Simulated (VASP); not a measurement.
# Te2Mo in VASP: a series of runs

Runs on Te2Mo. Level: r2SCAN. Tasks: single point.

Everything below comes from runs of VASP 6.6.1. Logs are shortened: lines on timing, memory, paths and dates and some standing lists are left out, and cuts for length are marked.

**1. The cell of the first run**

The cell holds a slab with vacuum, 3 atoms: a = 3.615 Å, b = 3.615 Å, c = 17.366 Å, α = 90.00°, β = 90.00°, γ = 120.00°.

**2. Single point, r2SCAN (biaxial strain in the a-b plane: +1.5 %)**

The input, POSCAR:

```
Te2Mo
1.0
    3.6146750190      0.0000000000      0.0000000000
   -1.8073375095      3.1304003929      0.0000000000
    0.0000000000      0.0000000000     17.3660859914
Te Mo
2 1
Direct
    0.3333333333      0.6666666667      0.8979077081
    0.3333333333      0.6666666667      0.1020922919
    0.0000000000      0.0000000000      0.0000000000
```

The input, INCAR.step1:

```
PREC     = Accurate       # precision mode
ENCUT    = 520            # plane-wave cutoff, eV
ISMEAR   = 0              # smearing method
SIGMA    = 0.02           # smearing width, eV
LREAL    = False          # projectors in reciprocal space
LASPH    = True           # aspherical terms in the spheres
NELM     = 60             # most SCF steps
NBANDS   = 20             # bands
GGA      = PE             # functional
ALGO     = Normal         # electronic algorithm
EDIFF    = 1E-4           # SCF threshold, eV
LWAVE    = True           # write WAVECAR
LCHARG   = False          # write CHGCAR
```

The input, INCAR.step2:

```
PREC     = Accurate       # precision mode
ENCUT    = 520            # plane-wave cutoff, eV
EDIFF    = 1E-6           # SCF threshold, eV
ISMEAR   = 0              # smearing method
SIGMA    = 0.02           # smearing width, eV
LREAL    = False          # projectors in reciprocal space
LASPH    = True           # aspherical terms in the spheres
NELM     = 60             # most SCF steps
ALGO     = Normal         # electronic algorithm
ISIF     = 2              # what is computed and relaxed
LWAVE    = False          # write WAVECAR
LCHARG   = False          # write CHGCAR
METAGGA  = R2SCAN         # meta-GGA
LMIXTAU  = True         
NBANDS   = 20             # bands
ISTART   = 1
```

The input, KPOINTS:

```
regular mesh
0
Gamma
  12 12 2
```

Potentials or basis: VASP PAW PBE potentials, release 64 (Te, Mo_sv).

Command:

```bash
$ cat potpaw_PBE.64/Te/POTCAR potpaw_PBE.64/Mo_sv/POTCAR > POTCAR
$ cp INCAR.step1 INCAR
$ mpirun -np 1 vasp_std > vasp.out
$ cp INCAR.step2 INCAR
$ mpirun -np 1 vasp_std > vasp.out
```

OUTCAR:

```text
PREC = Accurate
   ENCUT = 520
   EDIFF = 1E-6
   ISMEAR = 0
   LREAL = False
   LASPH = True
   NELM = 60
   ISIF = 2
   METAGGA = R2SCAN
   ISTART = 1

 ion  position               nearest neighbor table
   1  0.333  0.667  0.898-   3 2.74   3 2.74   3 2.74   2 3.55
   2  0.333  0.667  0.102-   3 2.74   3 2.74   3 2.74   1 3.55
   3  0.000  0.000  0.000-   1 2.74   2 2.74   1 2.74   2 2.74   1 2.74   2 2.74

  LATTYP: Found a hexagonal cell.
 ALAT       =     3.6146750190
 C/A-ratio  =     4.8043284390

  Lattice vectors:

 A1 = (   3.6146750190,   0.0000000000,   0.0000000000)
 A2 = (  -1.8073375095,   3.1304003929,   0.0000000000)
 A3 = (   0.0000000000,   0.0000000000,  17.3660859914)

Analysis of symmetry for initial positions (statically):
=====================================================================
 Subroutine PRICEL returns:
 Original cell was already a primitive cell.

 Routine SETGRP: Setting up the symmetry group for a
 hexagonal supercell.

 Subroutine GETGRP returns: Found 12 space group operations
 (whereof 12 operations were pure point group operations)
 out of a pool of 24 trial point group operations.

The static configuration has the point symmetry D_3h.

Analysis of symmetry for dynamics (positions and initial velocities):
=====================================================================
 Subroutine PRICEL returns:
 Original cell was already a primitive cell.

 Routine SETGRP: Setting up the symmetry group for a
 hexagonal supercell.

 Subroutine GETGRP returns: Found 12 space group operations
 (whereof 12 operations were pure point group operations)
 out of a pool of 24 trial point group operations.

The dynamic configuration has the point symmetry D_3h.

 Subroutine INISYM returns: Found 12 space group operations
 (whereof 12 operations are pure point group operations),
 and found     1 'primitive' translations

----------------------------------------------------------------------------------------

                                     Primitive cell

  volume of cell :     196.5039

  direct lattice vectors                    reciprocal lattice vectors
     3.614675019  0.000000000  0.000000000     0.276650043  0.159723977  0.000000000
    -1.807337509  3.130400393  0.000000000     0.000000000  0.319447954  0.000000000
     0.000000000  0.000000000 17.366085991     0.000000000  0.000000000  0.057583499

  length of vectors
     3.614675019  3.614675019 17.366085991     0.319447954  0.319447954  0.057583499

  position of ions in fractional coordinates (direct lattice)
     0.333333333  0.666666667  0.897907708
     0.333333333  0.666666667  0.102092292
     0.000000000  0.000000000  0.000000000

  ion indices of the primitive-cell ions
   primitive index   ion index
                 1           1
                 2           2
                 3           3

----------------------------------------------------------------------------------------

 KPOINTS: regular mesh

Automatic generation of k-mesh.
 Grid dimensions read from file:
 generate k-points for:   12   12    2

 Generating k-lattice:

  Cartesian coordinates                     Fractional coordinates (reciprocal lattice)
     0.023054170  0.013310331  0.000000000     0.083333333  0.000000000  0.000000000
     0.000000000  0.026620663  0.000000000     0.000000000  0.083333333  0.000000000
     0.000000000  0.000000000  0.028791750     0.000000000  0.000000000  0.500000000

  Length of vectors
     0.026620663  0.026620663  0.028791750

  Shift w.r.t. Gamma in fractional coordinates (k-lattice)
     0.000000000  0.000000000  0.000000000

 Subroutine IBZKPT returns following result:
 ===========================================

 Found     38 irreducible k-points:

 Following reciprocal coordinates:
            Coordinates               Weight
  0.000000  0.000000  0.000000      1.000000
  0.083333 -0.000000  0.000000      6.000000
  0.166667  0.000000  0.000000      6.000000
  0.250000 -0.000000  0.000000      6.000000
  0.333333 -0.000000  0.000000      6.000000
  0.416667 -0.000000  0.000000      6.000000
[... 16 lines left out ...]
  0.250000 -0.000000  0.500000      6.000000
  0.333333 -0.000000  0.500000      6.000000
 [... further k-points ...]
   k-points           NKPTS =     38   k-points in BZ     NKDIM =     38   number of bands    NBANDS=     20
   number of dos      NEDOS =    301   number of ions     NIONS =      3
   total plane-waves  NPLWV = 109760
   dimension x,y,z NGX =    28 NGY =   28 NGZ =  140
   dimension x,y,z NGXF=    56 NGYF=   56 NGZF=  280
   ions per type =               2   1
   NGX,Y,Z   is equivalent  to a cutoff of  12.88, 12.88, 13.40 a.u.
   NGXF,Y,Z  is equivalent  to a cutoff of  25.76, 25.76, 26.80 a.u.
 SYSTEM =  unknown system
   PREC   = accura    normal or accurate (medium, high low for compatibility)
   ISTART =      1    job   : 0-new  1-cont  2-samecut
   ICHARG =      0    charge: 1-file 2-atom 10-const
   ISPIN  =      1    spin polarized calculation?
   LNONCOLLINEAR =      F non collinear calculations
   LSORBIT =      F    spin-orbit coupling
   LASPH  =      T    aspherical Exc in radial PAW
   ENCUT  =  520.0 eV  38.22 Ry    6.18 a.u.   6.72  6.72 32.29*2*pi/ulx,y,z
   NELM   =     60;   NELMIN=  2; NELMDL=  0     # of ELM steps
   EDIFF  = 0.1E-05   stopping-criterion for ELM
   LREAL  =      F    real-space projection
   EDIFFG = 0.1E-04   stopping-criterion for IOM
   NSW    =      0    number of steps for IOM
   IBRION =     -1    ionic relax: 0-MD 1-quasi-New 2-CG
   NFREE  =      0    steps in history (QN), initial steepest desc. (CG)
   ISIF   =      2    stress and relaxation
   ISYM   =      2    0-nonsym 1-usesym 2-fastsym
   POTIM  = 0.5000    time-step for ionic-motion
   TEBEG  =    0.0;   TEEND  =   0.0 temperature during run
   PSTRESS=    0.0 pullay stress
   NELECT =      26.0000    total number of electrons
   NUPDOWN=      -1.0000    fix difference up-down
   EMIN   =  10.00;   EMAX   =-10.00  energy-range for DOS
   EFERMI =   0.00;   METHOD = LEGACY
   ISMEAR =     0;   SIGMA  =   0.02  broadening in eV -4-tet -1-fermi 0-gaus
   EFERMI_NEDOS =   21; number of points for ismear=-14 and -15
   IALGO  =     38    algorithm
   IMIX   =      4    mixing-type and parameters
     AMIX     =   0.40;   BMIX     =  1.00
     AMIX_MAG =   1.60;   BMIX_MAG =  1.00
  volume/ion in A,a.u.               =      65.50       442.02
  Fermi-wavevector in a.u.,A,eV,Ry     =   0.834210  1.576429  9.468389  0.695907
  Thomas-Fermi vector in A             =   1.947564
   LORBIT       =      0    0 simple, 1 ext, 2 COOP (PROOUT), +10 PAW based schemes
   METAGGA = R2SCAN    functional components
   LHFCALC =     F    Hartree Fock is set to
   AEXX    =    0.0000 exact exchange contribution
   IVDW    =     0    specifies the selected vdW correction
   LEPSILON=     F    determine dielectric tensor
   LRPA    =     F    only Hartree local field effects (RPA)
 non-spin polarized calculation
 Gauss-broadening in eV      SIGMA  =   0.02
  energy-cutoff  :      520.00
  volume of cell :      196.50
 maximum number of plane-waves:      5320
 NGX is ok and might be reduce to    28

 number of electron      26.0000004 magnetization

 Free energy of the ion-electron system (eV)
  ---------------------------------------------------
  ext. energy  EPLUGINS =         0.00000000
  ---------------------------------------------------
  free energy    TOTEN  =       -77.75540683 eV

  energy without entropy =      -77.75540683  energy(sigma->0) =      -77.75540683

 E-fermi :  -0.0241     XC(G=0):  -4.7448

 val. band max:       -0.1758909313   @ k =   0.3333   0.3333   0.0000
 cond. band min:       0.8307293212   @ k =   0.3333   0.3333   0.0000
 fundamental gap:      1.0066202525
 Fermi energy:        -0.0241437002

 k-point     1 :       0.0000    0.0000    0.0000
  band No.  band energies     occupation
      1     -62.8327      2.00000
      2     -36.2207      2.00000
      3     -36.1751      2.00000
      4     -36.1751      2.00000
      5     -13.1099      2.00000
      6     -12.0181      2.00000
[... 12 lines left out ...]
     19       5.2056      0.00000
     20       5.8065      0.00000

 k-point     2 :       0.0833   -0.0000    0.0000
  band No.  band energies     occupation
      1     -62.8322      2.00000
      2     -36.2190      2.00000
      3     -36.1823      2.00000
      4     -36.1768      2.00000
      5     -13.0173      2.00000
      6     -11.9565      2.00000
[... 12 lines left out ...]
     19       5.3161      0.00000
     20       6.0135      0.00000

 k-point     3 :       0.1667    0.0000    0.0000
  band No.  band energies     occupation
      1     -62.8308      2.00000
      2     -36.2146      2.00000
      3     -36.2019      2.00000
      4     -36.1813      2.00000
      5     -12.7493      2.00000
      6     -11.7786      2.00000
[... 12 lines left out ...]
     19       5.6348      0.00000
     20       6.3318      0.00000

 k-point     4 :       0.2500   -0.0000    0.0000
  band No.  band energies     occupation
      1     -62.8289      2.00000
      2     -36.2286      2.00000
      3     -36.2085      2.00000
      4     -36.1875      2.00000
      5     -12.3387      2.00000
      6     -11.5084      2.00000
[... 12 lines left out ...]
     19       6.1224      0.00000
     20       6.6685      0.00000

 k-point     5 :       0.3333   -0.0000    0.0000
  band No.  band energies     occupation
      1     -62.8270      2.00000
      2     -36.2551      2.00000
      3     -36.2024      2.00000
      4     -36.1938      2.00000
      5     -11.8544      2.00000
      6     -11.1962      2.00000
[... 12 lines left out ...]
     19       6.1967      0.00000
     20       6.5065      0.00000
[... 353 lines left out ...]
      6     -11.9565      2.00000
[... 12 lines left out ...]
     19       4.9811      0.00000
     20       6.4752      0.00000

 k-point    22 :       0.1667    0.0000    0.5000
  band No.  band energies     occupation
      1     -62.8308      2.00000
      2     -36.2146      2.00000
      3     -36.2019      2.00000
      4     -36.1813      2.00000
      5     -12.7493      2.00000
      6     -11.7786      2.00000
[... 12 lines left out ...]
     19       5.2917      0.00000
     20       6.7768      0.00000

 k-point    23 :       0.2500   -0.0000    0.5000
  band No.  band energies     occupation
      1     -62.8289      2.00000
      2     -36.2286      2.00000
      3     -36.2085      2.00000
      4     -36.1875      2.00000
      5     -12.3387      2.00000
      6     -11.5084      2.00000
[... 12 lines left out ...]
     19       5.7871      0.00000
     20       6.9966      0.00000

 k-point    24 :       0.3333   -0.0000    0.5000
  band No.  band energies     occupation
      1     -62.8270      2.00000
      2     -36.2551      2.00000
      3     -36.2024      2.00000
      4     -36.1938      2.00000
      5     -11.8544      2.00000
      6     -11.1962      2.00000
[... 12 lines left out ...]
     19       6.2820      0.00000
     20       6.3763      0.00000

 [... further k-points ...]
[... 5 lines left out ...]
  --------------------------------------------------------------------------------------
  -------------------------------------------------------------------------------------
  Total       -1.0899837     -1.0899837     -0.0432488      0.0000000     -0.0000000     -0.0000000
  in kB       -8.8870882     -8.8870882     -0.3526257      0.0000000     -0.0000000     -0.0000000
  external PRESSURE =      -6.0422673 kB  Pullay stress =       0.0000000 kB

 VOLUME and BASIS-vectors are now :
 -----------------------------------------------------------------------------
  energy-cutoff  :      520.00
  volume of cell :      196.50
      direct lattice vectors                 reciprocal lattice vectors
     3.614675019  0.000000000  0.000000000     0.276650043  0.159723977  0.000000000
    -1.807337509  3.130400393  0.000000000     0.000000000  0.319447954  0.000000000
     0.000000000  0.000000000 17.366085991     0.000000000  0.000000000  0.057583499

 POSITION                                       TOTAL-FORCE (eV/Angst)
 -----------------------------------------------------------------------------------
     -0.00000      2.08693     15.59314        -0.000000      0.000000      0.007957
     -0.00000      2.08693      1.77294        -0.000000      0.000000     -0.007957
      0.00000      0.00000      0.00000         0.000000     -0.000000      0.000000
 -----------------------------------------------------------------------------------
    total drift:                                0.000000     -0.000000     -0.000000

  FREE ENERGIE OF THE ION-ELECTRON SYSTEM (eV)
  ---------------------------------------------------
  free  energy   TOTEN  =       -77.7554068275 eV

  energy  without entropy=      -77.7554068275  energy(sigma->0) =      -77.75540683
```

Run time: 12 min. Hardware: 1 thread of Intel Xeon Platinum 8259CL at 2.50GHz (Skylake/Cascade Lake), shared host; peak memory 0.45 GiB.

Results:

```yaml
Free_energy: -77.7554 eV
Largest_force: 0.008 eV/Å
Band_gap_on_the_k_mesh: 1.01 eV
```

Forces on the atoms (eV/Å):
```
Te   0.000  0.000  0.008
Te   0.000  0.000 -0.008
Mo   0.000  0.000  0.000
```

Caveat: the cell differs from its parent crystal (biaxial strain in the a-b plane: +1.5 %); there is no dipole correction, which matters where the two faces differ; the PAW data sets were made with another functional, which shifts forces and pressure a little; spin-orbit coupling is left out, which moves the levels of the heavy elements.

(Part 1 of 2 ends here.)
